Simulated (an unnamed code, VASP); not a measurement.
SiNi: VASP beside the unnamed code

```
CELL_PARAMETERS angstrom
5.17310 0.00000 0.00000
0.00000 3.33810 0.00000
0.00000 0.00000 5.60490
ATOMIC_POSITIONS crystal
Ni 0.99221 0.75000 0.81248
Ni 0.50779 0.25000 0.31248
Ni 0.49221 0.75000 0.68752
Ni 0.00779 0.25000 0.18752
Si 0.67872 0.25000 0.91750
Si 0.82128 0.75000 0.41750
Si 0.17872 0.25000 0.58250
Si 0.32128 0.75000 0.08250
```

Alike in both runs: task single point; functional PBEsol; k mesh 5 × 7 × 4; occupations fermi-dirac, width 0.05 eV; collinear spin; fixed moment 3 μB.

```csv
,VASP,unnamed code
version,VASP 6.6.1,unnamed code
potentials or method,"VASP PAW PBE potentials, release 64 (Ni, Si)",unnamed-code PAW
plane-wave cutoff (eV),520,420
valence electrons in the cell,56,88
```

The unnamed code gave:

- pressure (GPa): -0.5
- traceless stress, the component that is largest in VASP (GPa): 2.04
- rms of the force components (eV/Å): 0.118
- net moment per atom (μB): 0.38
- size of the moment on the site where the two differ most (μB): 0.48

Problem. What did VASP give for the same quantities?

Solution. Pressure (GPa): -0.3; traceless stress, the component that is largest in VASP (GPa): 1.99; rms of the force components (eV/Å): 0.117; net moment per atom (μB): 0.37; size of the moment on the site where the two differ most (μB): 0.50.

VASP's potentials were made for PBE, not for PBEsol. Site moments also hang on the region over which each program counts them. Atom by atom the forces differ by 0.006 eV/Å (rms over components). VASP's potentials hold 56 valence electrons a cell and the unnamed code's 88, so a difference there can come from the potentials and not from the codes.

Time and hardware:

|  | VASP | unnamed code |
| --- | --- | --- |
| wall time | not given | 7.8 s |
| run on | 1 core | 4 threads |
| processor | virtual AMD Turin | Arm Neoverse V2 |
| launch command | `mpirun -np 1 vasp_std > vasp.out` | `dft run input.yaml --threads 4 --pin off --max-ram 11264MiB --backend cpu --events-out ev --progress --plain --runs-dir out` |

Each time is that of a single run on a shared host, so it is rough. A run may also have computed things that aren't shown. The unnamed code was a development build.
